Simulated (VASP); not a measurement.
# CdTe (Imm2) in VASP: single point with HSE06

Aim: the single point of CdTe with HSE06.

Program: VASP 6.6.1. These are calculated values, not measurements. Logs are shortened: lines on timing, memory, paths and dates and some standing lists are left out, and cuts for length are marked.

## (1) The cell of the first run

Symmetry: Imm2, No. 44, orthorhombic system. Conventional cell: a = 4.590 Å, b = 4.635 Å, c = 6.445 Å, α = 90.00°, β = 90.00°, γ = 90.00°. Within 3.7 Å of Cd (site symmetry mm2) lie 4 Te at 2.81 to 2.82 Å. Within 3.7 Å of Te (site symmetry mm2) lie 4 Cd at 2.81 to 2.82 Å.

## (2) Single point, HSE06

POSCAR reads:

```
CdTe
1.0
    0.0159955312      3.2617318516      3.2227307494
    3.2617318516      0.0159955312      3.2227307494
    3.2777273829      3.2777273829      0.0000000001
Cd Te
1 1
Direct
    0.0009849216      0.0009849216     -0.0009849216
    0.2490150784      0.2490150784      0.2509849216
```

INCAR.step1 reads:

```
SYSTEM = CdTe
PREC = Accurate ; ENCUT = 400
EDIFF = 1E-5 ; ISMEAR = 0
SIGMA = 0.01 ; LREAL = .False.
LASPH = .True. ; NELM = 120
ALGO = Normal ; ISIF = 2
LWAVE = .True. ; NBANDS = 16
GGA = PE ; GGA_COMPAT = .False.
```

INCAR.step2 reads:

```
SYSTEM = CdTe
PREC = Accurate ; ENCUT = 400
EDIFF = 1E-6 ; ISMEAR = 0
SIGMA = 0.01 ; LREAL = .False.
LASPH = .True. ; NELM = 120
ALGO = Normal ; ISIF = 2
LWAVE = .False. ; LCHARG = .True.
GGA = PE ; LHFCALC = .True.
HFSCREEN = 0.2079 ; PRECFOCK = Normal
LELF = .True. ; LVHAR = .True.
NBANDS = 16 ; ISTART = 1
GGA_COMPAT = .False.
```

KPOINTS reads:

```
Automatic mesh
0
Gamma
  4 4 4
  0 0 0
```

Potentials or basis: VASP PAW PBE potentials, release 64 (Cd, Te).

Command:

```console
cat potpaw_PBE.64/Cd/POTCAR potpaw_PBE.64/Te/POTCAR > POTCAR
cp INCAR.step1 INCAR
mpirun -np 1 vasp_std > vasp.out
cp INCAR.step2 INCAR
mpirun -np 1 vasp_std > vasp.out
```

OUTCAR:

```text
SYSTEM = CdTe
   PREC = Accurate
   ENCUT = 400
   EDIFF = 1E-6
   ISMEAR = 0
   LREAL = .False.
   LASPH = .True.
   NELM = 120
   ISIF = 2
   GGA = PE
   LHFCALC = .True.
   HFSCREEN = 0.2079
   PRECFOCK = Normal
   ISTART = 1

 ion  position               nearest neighbor table
   1  0.001  0.001  0.999-   2 2.81   2 2.81   2 2.82   2 2.82
   2  0.249  0.249  0.251-   1 2.81   1 2.81   1 2.82   1 2.82

  LATTYP: Found a body centered orthorhombic cell.
 ALAT       =     4.5901643242
 B/A-ratio  =     1.0098563344
 C/A-ratio  =     1.4041897073

  Lattice vectors:

 A1 = (   3.2617318517,   0.0159955313,  -3.2227307493)
 A2 = (  -3.2617318516,  -0.0159955312,  -3.2227307494)
 A3 = (   0.0159955312,   3.2617318516,   3.2227307494)

Analysis of symmetry for initial positions (statically):
=====================================================================
 Subroutine PRICEL returns:
 Original cell was already a primitive cell.

 Routine SETGRP: Setting up the symmetry group for a
 body centered orthorhombic supercell.

 Subroutine GETGRP returns: Found  4 space group operations
 (whereof  4 operations were pure point group operations)
 out of a pool of  8 trial point group operations.

The static configuration has the point symmetry C_2v.

Analysis of symmetry for dynamics (positions and initial velocities):
=====================================================================
 Subroutine PRICEL returns:
 Original cell was already a primitive cell.

 Routine SETGRP: Setting up the symmetry group for a
 body centered orthorhombic supercell.

 Subroutine GETGRP returns: Found  4 space group operations
 (whereof  4 operations were pure point group operations)
 out of a pool of  8 trial point group operations.

The dynamic configuration has the point symmetry C_2v.

 Subroutine INISYM returns: Found  4 space group operations
 (whereof  4 operations are pure point group operations),
 and found     1 'primitive' translations

----------------------------------------------------------------------------------------

                                     Primitive cell

  volume of cell :      68.5709

  direct lattice vectors                    reciprocal lattice vectors
     0.015995531  3.261731852  3.222730749    -0.154048250  0.154048250  0.155147929
     3.261731852  0.015995531  3.222730749     0.154048250 -0.154048250  0.155147929
     3.277727383  3.277727383  0.000000000     0.152544718  0.152544718 -0.155147929

  length of vectors
     4.585318311  4.585318311  4.635406519     0.267455803  0.267455803  0.265726668

  position of ions in fractional coordinates (direct lattice)
     0.000984922  0.000984922  0.999015078
     0.249015078  0.249015078  0.250984922

  ion indices of the primitive-cell ions
   primitive index   ion index
                 1           1
                 2           2

----------------------------------------------------------------------------------------

 KPOINTS: Automatic mesh

Automatic generation of k-mesh.
 Grid dimensions read from file:
 generate k-points for:    4    4    4

 Generating k-lattice:

  Cartesian coordinates                     Fractional coordinates (reciprocal lattice)
    -0.038512062  0.038512062  0.038786982     0.250000000 -0.000000000 -0.000000000
     0.038512062 -0.038512062  0.038786982    -0.000000000  0.250000000 -0.000000000
     0.038136180  0.038136180 -0.038786982     0.000000000  0.000000000  0.250000000

  Length of vectors
     0.066863951  0.066863951  0.066431667

  Shift w.r.t. Gamma in fractional coordinates (k-lattice)
     0.000000000  0.000000000  0.000000000

 Subroutine IBZKPT returns following result:
 ===========================================

 Found     18 irreducible k-points:

 Following reciprocal coordinates:
            Coordinates               Weight
  0.000000  0.000000  0.000000      1.000000
  0.250000 -0.000000  0.000000      4.000000
  0.500000 -0.000000  0.000000      2.000000
  0.250000  0.250000  0.000000      2.000000
  0.500000  0.250000 -0.000000      4.000000
 -0.250000  0.250000  0.000000      2.000000
[... 10 lines left out ...]
  0.250000  0.250000  0.500000      2.000000
 -0.250000  0.250000  0.500000      2.000000
   k-points           NKPTS =     18   k-points in BZ     NKDIM =     64   number of bands    NBANDS=     16
   number of dos      NEDOS =    301   number of ions     NIONS =      2
   total plane-waves  NPLWV =  27000
   dimension x,y,z NGX =    30 NGY =   30 NGZ =   30
   dimension x,y,z NGXF=    60 NGYF=   60 NGZF=   60
   ions per type =               1   1
   NGX,Y,Z   is equivalent  to a cutoff of  10.88, 10.88, 10.76 a.u.
   NGXF,Y,Z  is equivalent  to a cutoff of  21.75, 21.75, 21.52 a.u.
 SYSTEM =  CdTe
   PREC   = accura    normal or accurate (medium, high low for compatibility)
   ISTART =      1    job   : 0-new  1-cont  2-samecut
   ICHARG =      0    charge: 1-file 2-atom 10-const
   ISPIN  =      1    spin polarized calculation?
   LNONCOLLINEAR =      F non collinear calculations
   LSORBIT =      F    spin-orbit coupling
   LASPH  =      T    aspherical Exc in radial PAW
   ENCUT  =  400.0 eV  29.40 Ry    5.42 a.u.   7.48  7.48  7.56*2*pi/ulx,y,z
   NELM   =    120;   NELMIN=  2; NELMDL=  0     # of ELM steps
   EDIFF  = 0.1E-05   stopping-criterion for ELM
   LREAL  =      F    real-space projection
   EDIFFG = 0.1E-04   stopping-criterion for IOM
   NSW    =      0    number of steps for IOM
   IBRION =     -1    ionic relax: 0-MD 1-quasi-New 2-CG
   NFREE  =      0    steps in history (QN), initial steepest desc. (CG)
   ISIF   =      2    stress and relaxation
   ISYM   =      3    0-nonsym 1-usesym 2-fastsym
   POTIM  = 0.5000    time-step for ionic-motion
   TEBEG  =    0.0;   TEEND  =   0.0 temperature during run
   PSTRESS=    0.0 pullay stress
   NELECT =      18.0000    total number of electrons
   NUPDOWN=      -1.0000    fix difference up-down
   EMIN   =  10.00;   EMAX   =-10.00  energy-range for DOS
   EFERMI =   0.00;   METHOD = LEGACY
   ISMEAR =     0;   SIGMA  =   0.01  broadening in eV -4-tet -1-fermi 0-gaus
   EFERMI_NEDOS =   21; number of points for ismear=-14 and -15
   IALGO  =     38    algorithm
   IMIX   =      1    mixing-type and parameters
     AMIX     =   0.40;   BMIX     =  1.00
     AMIX_MAG =   1.60;   BMIX_MAG =  1.00
  volume/ion in A,a.u.               =      34.29       231.37
  Fermi-wavevector in a.u.,A,eV,Ry     =   1.048220  1.980848 14.949598  1.098764
  Thomas-Fermi vector in A             =   2.183132
   LORBIT       =      0    0 simple, 1 ext, 2 COOP (PROOUT), +10 PAW based schemes
   GGA     = PE    functional components
   LHFCALC =     T    Hartree Fock is set to
   PRECFOCK=normal    Normal, Fast or Accurate (Low or Medium for compatibility)
   ENCUT4O =  -1.0   cutoff for four orbital integrals eV
   NKREDX  =     1    reduce k-point grid by
   NKREDY  =     1    reduce k-point grid by
   NKREDZ  =     1    reduce k-point grid by
   AEXX    =    0.2500 exact exchange contribution
   HFSCREEN=    0.2079 screening length (either q_TF or 0.3 A-1)
   HFSCREENC=   0.2079 screening length for correlation (either q_TF or 0.3 A-1)
   ENCUTFOCK=  -1.0 apply spherical cutoff to Coloumb kernel
   IVDW    =     0    specifies the selected vdW correction
   LEPSILON=     F    determine dielectric tensor
   LRPA    =     F    only Hartree local field effects (RPA)
 non-spin polarized calculation
 Gauss-broadening in eV      SIGMA  =   0.01
  energy-cutoff  :      400.00
  volume of cell :       68.57
 maximum number of plane-waves:      1263
 NGX is ok and might be reduce to    30
  NGX = 24; NGY = 24; NGZ = 24

 number of electron      18.0000003 magnetization

 Free energy of the ion-electron system (eV)
  ---------------------------------------------------
  ext. energy  EPLUGINS =         0.00000000
  ---------------------------------------------------
  free energy    TOTEN  =        -5.97907376 eV

  energy without entropy =       -5.97907376  energy(sigma->0) =       -5.97907376

 E-fermi :   1.8698     XC(G=0):  -7.1326

 val. band max:        1.8070302443   @ k =   0.0000   0.0000   0.0000
 cond. band min:       3.3173517037   @ k =   0.0000   0.0000   0.0000
 fundamental gap:      1.5103214595
 Fermi energy:         1.8697968411

 k-point     1 :       0.0000    0.0000    0.0000
  band No.  band energies     occupation
      1     -10.3024      2.00000
      2      -7.7932      2.00000
      3      -7.7925      2.00000
      4      -7.7900      2.00000
      5      -7.5345      2.00000
      6      -7.5338      2.00000
[... 8 lines left out ...]
     15      12.0199      0.00000
     16      12.1884      0.00000

 k-point     2 :       0.2500   -0.0000    0.0000
  band No.  band energies     occupation
      1     -10.1028      2.00000
      2      -7.7584      2.00000
      3      -7.7566      2.00000
      4      -7.5519      2.00000
      5      -7.5347      2.00000
      6      -7.5338      2.00000
[... 8 lines left out ...]
     15      11.0864      0.00000
     16      11.2056      0.00000

 k-point     3 :       0.5000   -0.0000    0.0000
  band No.  band energies     occupation
      1      -9.9210      2.00000
      2      -7.7311      2.00000
      3      -7.7293      2.00000
      4      -7.5267      2.00000
      5      -7.5257      2.00000
      6      -7.0830      2.00000
[... 8 lines left out ...]
     15      13.1729      0.00000
     16      13.2105      0.00000

 k-point     4 :       0.2500    0.2500    0.0000
  band No.  band energies     occupation
      1     -10.0394      2.00000
      2      -7.7197      2.00000
      3      -7.7184      2.00000
      4      -7.6116      2.00000
      5      -7.5200      2.00000
      6      -7.4607      2.00000
[... 8 lines left out ...]
     15      12.6031      0.00000
     16      13.6213      0.00000
[... 210 lines left out ...]
 k-point    16 :       0.5000    0.0000    0.5000
  band No.  band energies     occupation
      1      -9.8165      2.00000
      2      -7.6399      2.00000
      3      -7.6327      2.00000
      4      -7.6246      2.00000
      5      -7.5065      2.00000
      6      -6.9156      2.00000
[... 8 lines left out ...]
     15      13.6588      0.00000
     16      14.3541      0.00000

 k-point    17 :       0.2500    0.2500    0.5000
  band No.  band energies     occupation
      1      -9.9261      2.00000
      2      -7.7172      2.00000
      3      -7.7098      2.00000
      4      -7.5411      2.00000
      5      -7.5399      2.00000
      6      -7.1776      2.00000
[... 8 lines left out ...]
     15      12.2365      0.00000
     16      14.0437      0.00000

 k-point    18 :      -0.2500    0.2500    0.5000
  band No.  band energies     occupation
      1      -9.8190      2.00000
      2      -7.6724      2.00000
      3      -7.6672      2.00000
      4      -7.5627      2.00000
      5      -7.5329      2.00000
      6      -6.8351      2.00000
[... 8 lines left out ...]
     15      13.8833      0.00000
     16      14.1088      0.00000

------------------------ aborting loop because EDIFF is reached ----------------------------------------

  FORCE on cell =-STRESS in cart. coord.  units (eV):
  Direction    XX          YY          ZZ          XY          YZ          ZX
  --------------------------------------------------------------------------------------
  -------------------------------------------------------------------------------------
  Total        0.4488057      0.4488057      0.5356250     -0.0872273     -0.0000000     -0.0000000
  in kB       10.4864595     10.4864595     12.5150131     -2.0380881     -0.0000000     -0.0000000
  external PRESSURE =      11.1626440 kB  Pullay stress =       0.0000000 kB

 VOLUME and BASIS-vectors are now :
 -----------------------------------------------------------------------------
  energy-cutoff  :      400.00
  volume of cell :       68.57
      direct lattice vectors                 reciprocal lattice vectors
     0.015995531  3.261731852  3.222730749    -0.154048250  0.154048250  0.155147929
     3.261731852  0.015995531  3.222730749     0.154048250 -0.154048250  0.155147929
     3.277727383  3.277727383  0.000000000     0.152544718  0.152544718 -0.155147929

 POSITION                                       TOTAL-FORCE (eV/Angst)
 -----------------------------------------------------------------------------------
      3.27773      3.27773      0.00635        -0.000000     -0.000000      0.001981
      1.63886      1.63886      1.60502         0.000000      0.000000     -0.001981
 -----------------------------------------------------------------------------------
    total drift:                               -0.000001      0.000001      0.000062

  FREE ENERGIE OF THE ION-ELECTRON SYSTEM (eV)
  ---------------------------------------------------
  free  energy   TOTEN  =        -5.9790737640 eV

  energy  without entropy=       -5.9790737640  energy(sigma->0) =       -5.97907376
```

Wall time 21 min (1 thread of Oxide Virtual Turin-like, shared host); peak memory 0.25 GiB.

What came out:

```yaml
Free_energy: -5.9791 eV
Pressure: 1.1 GPa
Band_gap_on_the_k_mesh: 1.51 eV
```

Levels at points of the mesh, in eV from the valence-band top:
| k point | band 7 | band 8 | band 9 | band 10 | band 11 | band 12 |
| --- | --- | --- | --- | --- | --- | --- |
| (0.00, 0.00, 0.00) | -0.07 | -0.01 | 0.00 | 1.51 | 5.40 | 5.45 |
| (0.50, 0.00, 0.00) | -4.71 | -0.90 | -0.81 | 2.55 | 5.96 | 6.05 |
| (0.50, 0.50, 0.00) | -4.55 | -2.08 | -1.99 | 3.20 | 3.41 | 9.98 |
| (0.00, 0.00, 0.50) | -4.73 | -0.84 | -0.81 | 2.62 | 6.02 | 6.08 |
| (0.50, 0.00, 0.50) | -4.61 | -1.99 | -1.97 | 3.28 | 3.48 | 9.87 |

Caveat: the k points lie up to 0.42 Å⁻¹ apart; the PAW data sets were made with another functional, which shifts forces and pressure a little; spin-orbit coupling is left out, which moves the levels of the heavy elements.
